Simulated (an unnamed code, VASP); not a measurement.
**GeSe in VASP and in the unnamed code**

```
CELL_PARAMETERS angstrom
10.79000 0.00000 0.00000
0.00000 3.82000 0.00000
0.00000 0.00000 4.38000
ATOMIC_POSITIONS crystal
Ge 0.12100 0.75000 0.89400
Ge 0.37900 0.25000 0.39400
Ge 0.62100 0.75000 0.60600
Ge 0.87900 0.25000 0.10600
Se 0.85200 0.75000 0.49700
Se 0.14800 0.25000 0.50300
Se 0.35200 0.75000 0.00300
Se 0.64800 0.25000 0.99700
```

Alike in both runs: task single point; functional PBEsol; k mesh 2 × 6 × 6; no spin polarisation.

|  | VASP | unnamed code |
| --- | --- | --- |
| version | VASP 6.6.1 | unnamed code |
| potentials or method | VASP PAW PBE potentials, release 64 (Ge_d, Se), cutoff 500 eV | plane waves, PAW |
| occupations | gaussian, width 0.01 eV | fixed |
| valence electrons in the cell | 80 | 120 |

The unnamed code gave:

```
gap on the k mesh at the Fermi level (eV) : 0.58
```

Task: What did VASP give for the same quantities?

Result: gap on the k mesh at the Fermi level (eV): 0.57.

VASP's potentials were made for PBE, not for PBEsol. VASP's potentials hold 80 valence electrons a cell and the unnamed code's 120, so a difference there can come from the potentials and not from the codes.
